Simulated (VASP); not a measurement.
Input of a VASP 6.6.1 run:

File INCAR:

```
SYSTEM = Ta2N
PREC = Accurate
ENCUT = 520
EDIFF = 1E-6
ISMEAR = 0
SIGMA = 0.1
LREAL = .FALSE.
LASPH = .TRUE.
NELM = 100
ALGO = Normal
ISIF = 2
LWAVE = .FALSE.
LCHARG = .FALSE.
GGA = PS
NBANDS = 50
```

KPOINTS

```
regular mesh
0
G
  12 12 8
  0 0 0
```

The input POSCAR:

```
Ta2N
1.0
    5.0952425187      0.0000000000      0.0000000000
   -2.5476212594      4.4126094597      0.0000000000
    0.0000000000      0.0000000000      4.7716782580
Ta N
6 3
Direct
    0.6659839706      0.6659839706      0.7539591570
    0.0000000000      0.3340160294      0.7539591570
    0.3340160294      0.0000000000      0.7539591570
    0.3340160294      0.3340160294      0.2460408430
    0.0000000000      0.6659839706      0.2460408430
    0.6659839706      0.0000000000      0.2460408430
    0.6666666667      0.3333333333      0.5000000000
    0.3333333333      0.6666666667      0.5000000000
    0.0000000000      0.0000000000      0.0000000000
```

Potentials or basis: VASP PAW PBE potentials, release 64 (Ta_pv, N).

Command:

```sh
$ cat potpaw_PBE.64/Ta_pv/POTCAR potpaw_PBE.64/N/POTCAR > POTCAR
$ mpirun -np 1 vasp_std > vasp.out
```

Estimate the largest force.

0.029 eV/Å.

Estimate the pressure.

35.9 GPa.

Estimate the band gap on the k mesh.

zero (an odd number of electrons rules out a gap without spin polarisation).

Forces on the atoms (eV/Å):
```
Ta  -0.003 -0.005  0.029
Ta  -0.003  0.005  0.029
Ta   0.005  0.000  0.029
Ta   0.003  0.005 -0.029
Ta   0.003 -0.005 -0.029
Ta  -0.005  0.000 -0.029
N    0.000  0.000  0.000
N    0.000  0.000  0.000
N    0.000  0.000  0.000
```

Caveat: the cell stands under pressure; the PAW data sets were made with another functional, which shifts forces and pressure a little; spin-orbit coupling is left out, which moves the levels of the heavy elements.

Time and hardware: the PBEsol single point behind this (9 atoms in its input) took 25 min of wall time on one MPI rank of Intel Xeon 8259CL. The host was shared with other jobs.
